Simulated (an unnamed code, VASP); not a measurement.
**TiAl3: VASP beside the unnamed code**

File INCAR:

```
PREC     = Accurate       # precision mode
ENCUT    = 550            # plane-wave cutoff, eV
EDIFF    = 1E-6           # SCF threshold, eV
ISMEAR   = 0              # smearing method
SIGMA    = 0.15           # smearing width, eV
LREAL    = F              # projectors in reciprocal space
LASPH    = T              # aspherical terms in the spheres
NELM     = 120            # most SCF steps
ALGO     = Normal         # electronic algorithm
ISIF     = 2              # what is computed and relaxed
LWAVE    = F              # write WAVECAR
LCHARG   = F              # write CHGCAR
GGA      = PS             # functional
NBANDS   = 18             # bands
GGA_COMPAT= F            
KPAR     = 8
```

File KPOINTS:

```
Automatic mesh
0
Gamma
  14 14 14
```

File POSCAR:

```
TiAl3
1.0
   -1.8630291000      1.8630291000      4.4762826053
    1.8630291000     -1.8630291000      4.4762826053
    1.8630291000      1.8630291000     -4.4762826053
Ti Al
1 3
Direct
    0.0000000000      0.0000000000      0.0000000000
    0.5000000000      0.5000000000      0.0000000000
    0.7500000000      0.2302628566      0.4802628566
    0.2500000000      0.7697371434      0.5197371434
```

Input for the unnamed code:

```yaml
crystal:
  lattice:
    - [-1.8630291, 1.8630291, 4.4762826053]
    - [1.8630291, -1.8630291, 4.4762826053]
    - [1.8630291, 1.8630291, -4.4762826053]
  atoms:
    - { symbol: Ti, position: [0.0, 0.0, 0.0] }
    - { symbol: Al, position: [0.5, 0.5, 0.0] }
    - { symbol: Al, position: [0.75, 0.2302628566, 0.4802628566] }
    - { symbol: Al, position: [0.25, 0.7697371434, 0.5197371434] }
basis:
  ecutwfc: 520.0
kpoints:
  mp_grid: { grid: [14, 14, 14] }
hamiltonian:
  xc: pbesol
  pseudopotentials: { kind: paw, paw: { folder: soft_1 } }
scf:
  occupations: { method: gaussian, width: 0.15 }
output:
  forces: true
  stress: true
  eigenvalues: true
```

Change from the starting cell: mode 9 frozen in at -0.075 Å, strain +e along z and -e/2 along x and y +0.0467.

Alike in both runs: task single point; functional PBEsol; k mesh 14 × 14 × 14; occupations gaussian, width 0.15 eV; no spin polarisation.

|  | VASP | unnamed code |
| --- | --- | --- |
| version | VASP 6.6.1 | unnamed code |
| potentials or method | VASP PAW PBE potentials, release 64 (Ti_sv, Al) | scalar-relativistic, plane waves, PAW |
| plane-wave cutoff (eV) | 550 | 520 |
| valence electrons in the cell | 21 | 21 |

```tsv
	VASP	unnamed code	unnamed code less VASP
gap on the k mesh at the Fermi level (eV)	none	none	-
pressure (GPa)	1.5	1.4	-0.14
traceless stress, the component that is largest in VASP (GPa)	-9.69	-9.66	+0.035
rms of the force components (eV/Å)	0.428	0.426	-0.0024
```

VASP's potentials were made for PBE, not for PBEsol, and the unnamed code warns of the same on its side. Atom by atom the forces differ by 0.002 eV/Å (rms over components). A gap of «none» marks a metal or a gap that the smearing closes.

Time and hardware:

- unnamed code: 56 s of wall time on 2 threads of an Arm Neoverse N1, started by `dft run input.yaml --threads 2 --pin off --max-ram 4096MiB --backend cpu --events-out ev --progress --plain --runs-dir out`.

Each time is that of a single run on a host shared with other jobs, which can slow it. A time includes anything else that the run computed. The unnamed code was a development build.
